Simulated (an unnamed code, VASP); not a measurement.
**CoSiGe3: VASP beside the unnamed code**

```
Co Si Ge
1.0
     3.58138    0.00000    0.00000
     0.00000    3.58138    0.00000
     0.00000    0.00000    6.20893
Co Si Ge
1 1 3
Direct
  0.00000 0.00000 0.50000
  0.50000 0.50000 0.00000
  0.50000 0.50000 0.29953
  0.50000 0.50000 0.70047
  0.00000 0.00000 0.00000
```

Alike in both runs: task single point; functional PBE; k mesh 6 × 6 × 4; occupations gaussian, width 0.1 eV; collinear spin.

|  | VASP | unnamed code |
| --- | --- | --- |
| version | VASP 6.6.1 | unnamed code |
| potentials or method | VASP PAW PBE potentials, release 64 (Co, Si, Ge_d) | scalar-relativistic, plane waves, PAW |
| plane-wave cutoff (eV) | 520 | 420 |
| valence electrons in the cell | 55 | 63 |

|  | VASP | unnamed code | unnamed code less VASP |
| --- | --- | --- | --- |
| gap on the k mesh at the Fermi level (eV) | none | none | - |
| rms of the force components (eV/Å) | 4.739 | 4.731 | -0.0083 |
| net moment per atom (μB) | 0.21 | 0.22 | +0.007 |
| size of the moment on the site where the two differ most (μB) | 1.14 | 1.19 | +0.049 |

Site moments also hang on the region over which each program counts them. Atom by atom the forces differ by 0.008 eV/Å (rms over components). A gap of «none» marks a metal or a gap that the smearing closes. VASP's potentials hold 55 valence electrons a cell and the unnamed code's 63, so a difference there can come from the potentials and not from the codes.

How long it took:

- unnamed code: 36 s of wall time on 1 thread of an Intel Xeon at 2.5 GHz (Skylake/Cascade Lake), started by `dft run input.yaml --threads 1 --pin off --max-ram 2560MiB --backend cpu --events-out ev --progress --plain --runs-dir out`.

Each run was timed once on a host shared with other jobs, which can slow it. A time includes anything else that the run computed. The unnamed code was a development build.
